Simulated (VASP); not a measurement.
# HfSeS in VASP: further runs, part 2 of 2

VASP 6.6.1. The steps go on from the part before.

## (3) Single point, PBE+D3(BJ)

This run uses another cell than the first one.

The input, INCAR:

```
  PREC = Accurate
  ENCUT = 400
  EDIFF = 1E-6
  ISMEAR = 0
  SIGMA = 0.02
  LREAL = False
  LASPH = True
  NELM = 120
  ALGO = Normal
  ISIF = 2
  LWAVE = False
  LCHARG = False
  LDIPOL = True
  IDIPOL = 3
  DIPOL = 0.5 0.5 0.500
  GGA = PE
  IVDW = 12
  NBANDS = 18
  GGA_COMPAT = False
  NELMDL = -8
```

The input, KPOINTS:

```
regular mesh
0
Gamma
  9 9 1
```

The input, POSCAR:

```
HfSeS
1.0
    3.6815355710      0.0000000000      0.0000000000
   -1.8407677855      3.1883033295      0.0000000000
    0.0000000000      0.0000000000     32.0000000000
Hf S Se
1 1 1
Direct
    0.0000000000      0.0000000000      0.5024178073
    0.3333333333      0.6666666667      0.5461103199
    0.6666666667      0.3333333333      0.4514718728
```

Potentials or basis: VASP PAW PBE potentials, release 64 (Hf_pv, S, Se).

Command:

```bash
cat potpaw_PBE.64/Hf_pv/POTCAR potpaw_PBE.64/S/POTCAR potpaw_PBE.64/Se/POTCAR > POTCAR
mpirun -np 1 vasp_std > vasp.out
```

OUTCAR:

```text
PREC = Accurate
   ENCUT = 400
   EDIFF = 1E-6
   ISMEAR = 0
   LREAL = False
   LASPH = True
   NELM = 120
   ISIF = 2
   GGA = PE
   IVDW = 12
   NELMDL = -8
 IVDW          = 12

 ion  position               nearest neighbor table
   1  0.000  0.000  0.502-   2 2.54   2 2.54   2 2.54   3 2.68   3 2.68   3 2.68
   2  0.333  0.667  0.546-   1 2.54   1 2.54   1 2.54
   3  0.667  0.333  0.451-   1 2.68   1 2.68   1 2.68

  LATTYP: Found a hexagonal cell.
 ALAT       =     3.6815355710
 C/A-ratio  =     8.6920252115

  Lattice vectors:

 A1 = (   3.6815355710,   0.0000000000,   0.0000000000)
 A2 = (  -1.8407677855,   3.1883033295,   0.0000000000)
 A3 = (   0.0000000000,   0.0000000000,  32.0000000000)

Analysis of symmetry for initial positions (statically):
=====================================================================
 Subroutine PRICEL returns:
 Original cell was already a primitive cell.

 Routine SETGRP: Setting up the symmetry group for a
 hexagonal supercell.

 Subroutine GETGRP returns: Found  6 space group operations
 (whereof  6 operations were pure point group operations)
 out of a pool of 24 trial point group operations.

The static configuration has the point symmetry C_3v.

Analysis of symmetry for dynamics (positions and initial velocities):
=====================================================================
 Subroutine PRICEL returns:
 Original cell was already a primitive cell.

 Routine SETGRP: Setting up the symmetry group for a
 hexagonal supercell.

 Subroutine GETGRP returns: Found  6 space group operations
 (whereof  6 operations were pure point group operations)
 out of a pool of 24 trial point group operations.

The dynamic configuration has the point symmetry C_3v.

 Subroutine INISYM returns: Found  6 space group operations
 (whereof  6 operations are pure point group operations),
 and found     1 'primitive' translations

----------------------------------------------------------------------------------------

[... 107 lines left out ...]
   LHFCALC =     F    Hartree Fock is set to
   AEXX    =    0.0000 exact exchange contribution
   IVDW    =    12    specifies the selected vdW correction
   LEPSILON=     F    determine dielectric tensor
   LRPA    =     F    only Hartree local field effects (RPA)
 non-spin polarized calculation
 Gauss-broadening in eV      SIGMA  =   0.02
  energy-cutoff  :      400.00
  volume of cell :      375.61
 maximum number of plane-waves:      6888
   NGX = 13   NGY = 13   NGZ =105

 dipolmoment           0.000000      0.000000      0.005299 electrons x Angstroem

 number of electron      22.0000000 magnetization

 dipolmoment           0.000000      0.000000     -0.001398 electrons x Angstroem

 Free energy of the ion-electron system (eV)
  ---------------------------------------------------
  ext. energy  EPLUGINS =         0.00000000
  ---------------------------------------------------
  free energy    TOTEN  =       -21.94351416 eV

  energy without entropy =      -21.94351416  energy(sigma->0) =      -21.94351416

 E-fermi :  -3.9128     XC(G=0):  -2.1459

 val. band max:       -4.0330447830   @ k =   0.0000   0.0000   0.0000
 cond. band min:      -3.2473592498   @ k =   0.4444   0.0000   0.0000
 fundamental gap:      0.7856855331
 Fermi energy:        -3.9128124578

 k-point     1 :       0.0000    0.0000    0.0000
  band No.  band energies     occupation
      1     -35.1460      2.00000
      2     -35.0598      2.00000
      3     -35.0598      2.00000
      4     -17.2878      2.00000
      5     -16.0640      2.00000
      6      -8.4981      2.00000
[... 229 lines left out ...]
      5     -15.7810      2.00000
      6      -8.1260      2.00000
[... 10 lines left out ...]
     17       3.0422      0.00000
     18       4.1967      0.00000

------------------------ aborting loop because EDIFF is reached ----------------------------------------

 vacuum level on the upper side and lower side of the slab       (xc-potential included)        -0.017         0.004

 Edisp (eV)   -0.72198

 E8    (eV) :    -0.3415

  FORCE on cell =-STRESS in cart. coord.  units (eV):
  Direction    XX          YY          ZZ          XY          YZ          ZX
  --------------------------------------------------------------------------------------
  -------------------------------------------------------------------------------------
  Total      -0.30196    -0.30196    -0.14174     0.00000     0.00000    -0.00000
  in kB      -1.28801    -1.28801    -0.60460     0.00000     0.00000    -0.00000
  external pressure =       -1.06 kB  Pullay stress =        0.00 kB

 VOLUME and BASIS-vectors are now :
 -----------------------------------------------------------------------------
  energy-cutoff  :      400.00
  volume of cell :      375.61
      direct lattice vectors                 reciprocal lattice vectors
     3.681535571  0.000000000  0.000000000     0.271625788  0.156823222  0.000000000
    -1.840767785  3.188303330  0.000000000     0.000000000  0.313646443  0.000000000
     0.000000000  0.000000000 32.000000000     0.000000000  0.000000000  0.031250000

 POSITION                                       TOTAL-FORCE (eV/Angst)
 -----------------------------------------------------------------------------------
      0.00000      0.00000     16.07737        -0.000000      0.000000      0.027219
     -0.00000      2.12554     17.47553        -0.000000      0.000000     -0.053059
      1.84077      1.06277     14.44710         0.000000     -0.000000      0.025840
 -----------------------------------------------------------------------------------
    total drift:                               -0.000000     -0.000000     -0.000388

  FREE ENERGIE OF THE ION-ELECTRON SYSTEM (eV)
  ---------------------------------------------------
  free  energy   TOTEN  =       -22.6654912846 eV

  energy  without entropy=      -22.6654912846  energy(sigma->0) =      -22.66549128

 vacuum level on the upper side and lower side of the slab         1.696         1.717
```

OSZICAR:

```text
N       E                     dE             d eps       ncg     rms          rms(c)
DAV:   1     0.975989706907E+02    0.97599E+02   -0.80636E+03   552   0.691E+02
DAV:   2    -0.106046805836E+02   -0.10820E+03   -0.10440E+03   572   0.148E+02
DAV:   3    -0.233780794298E+02   -0.12773E+02   -0.12730E+02   604   0.509E+01
[... 19 lines left out ...]
DAV:  23    -0.219435043258E+02   -0.48396E-05   -0.59093E-08   528   0.955E-04    0.294E-03
DAV:  24    -0.219435104436E+02   -0.61177E-05   -0.10980E-07   442   0.104E-03    0.235E-04
DAV:  25    -0.219435122221E+02   -0.17785E-05   -0.23920E-08   458   0.508E-04    0.375E-04
DAV:  26    -0.219435136052E+02   -0.13831E-05   -0.24991E-08   438   0.402E-04    0.359E-04
DAV:  27    -0.219435141615E+02   -0.55634E-06   -0.75667E-09   454   0.224E-04
   1 F= -.22665491E+02 E0= -.22665491E+02  d E =-.562058E-19
```

stdout:

```text
POSCAR found type information on POSCAR HfS Se
 POSCAR found :  3 types and       3 ions
 scaLAPACK will be used
 LDA part: xc-table for (Slater+PW92), standard interpolation
 POSCAR, INCAR and KPOINTS ok, starting setup
 FFT: planning ... GRIDC
 FFT: planning ... GRID_SOFT
 FFT: planning ... GRID
 WAVECAR not read
 entering main loop
```

Wall time 2.5 min (1 thread of Intel Xeon 8481C, shared host); peak memory 0.35 GiB.

Results:

| Item | Value |
| --- | --- |
| Free energy | -22.6655 eV |
| Largest force | 0.053 eV/Å |
| Band gap on the k mesh | 0.79 eV (least direct gap 1.62 eV) |
| Dispersion energy per atom | -0.241 eV |

Forces on the atoms (eV/Å):
```
Hf   0.000  0.000  0.027
S    0.000  0.000 -0.053
Se   0.000  0.000  0.026
```

Levels at points of the mesh, in eV from the valence-band top:
| k point | band 9 | band 10 | band 11 | band 12 | band 13 | band 14 |
| --- | --- | --- | --- | --- | --- | --- |
| (0.00, 0.00, 0.00) | -1.26 | 0.00 | 0.00 | 1.62 | 1.62 | 2.20 |

Caveat: semilocal functionals underestimate gaps, and a narrow one can read as zero; spin-orbit coupling is left out, which moves the levels of the heavy elements.
